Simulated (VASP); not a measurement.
A run of VASP 6.6.1 is set up as follows.

Contents of POSCAR:

```
TiO2
1.0
    4.7690460000      0.0000000000      0.0000000000
    0.0000000000      4.7690460000      0.0000000000
    0.0000000000      0.0000000000      2.8811110000
Ti O
2 4
Direct
    0.0000000000      0.0000000000      0.0000000000
    0.5000000000      0.5000000000      0.5000000000
    0.3074150000      0.3074150000      0.0000000000
    0.6925850000      0.6925850000      0.0000000000
    0.1925850000      0.8074150000      0.5000000000
    0.8074150000      0.1925850000      0.5000000000
```

INCAR.step1

```
PREC = Accurate
ENCUT = 580
ISMEAR = -1
SIGMA = 0.05
LREAL = F
LASPH = T
NELM = 120
NBANDS = 33
GGA = PE
ALGO = Normal
EDIFF = 1E-5
LWAVE = T
LCHARG = F
GGA_COMPAT = F
```

The input INCAR.step2:

```
PREC = Accurate
ENCUT = 580
EDIFF = 1E-6
ISMEAR = -1
SIGMA = 0.05
LREAL = F
LASPH = T
NELM = 120
ALGO = Normal
ISIF = 2
LWAVE = F
LCHARG = F
METAGGA = R2SCAN
LMIXTAU = T
NBANDS = 33
ISTART = 1
GGA_COMPAT = F
```

KPOINTS

```
regular mesh
0
Gamma
  4 4 2
```

Potentials or basis: VASP PAW PBE potentials, release 64 (Ti_sv, O).

Run with:

```console
$ cat potpaw_PBE.64/Ti_sv/POTCAR potpaw_PBE.64/O/POTCAR > POTCAR
$ cp INCAR.step1 INCAR
$ mpirun -np 1 vasp_std > vasp.out
$ cp INCAR.step2 INCAR
$ mpirun -np 1 vasp_std > vasp.out
```

Question: Predict the pressure.

Answer: -5.0 GPa.

Question: What does it give for the largest force?

Answer: 0.348 eV/Å.

Question: What does it give for the band gap on the k mesh?

Answer: 2.25 eV.

Stress tensor (GPa, compression positive):
```
-10.98   0.00   0.00
  0.00 -10.98   0.00
  0.00   0.00   6.86
```

Caveat: the k points lie up to 1.09 Å⁻¹ apart; the PAW data sets were made with another functional, which shifts forces and pressure a little. A k mesh can miss the band edges.

Cost: the r2SCAN single point behind this (6 atoms in its input) took 3.5 min (wall time) on one MPI rank of Intel Xeon (Emerald Rapids). The host was shared with other jobs.
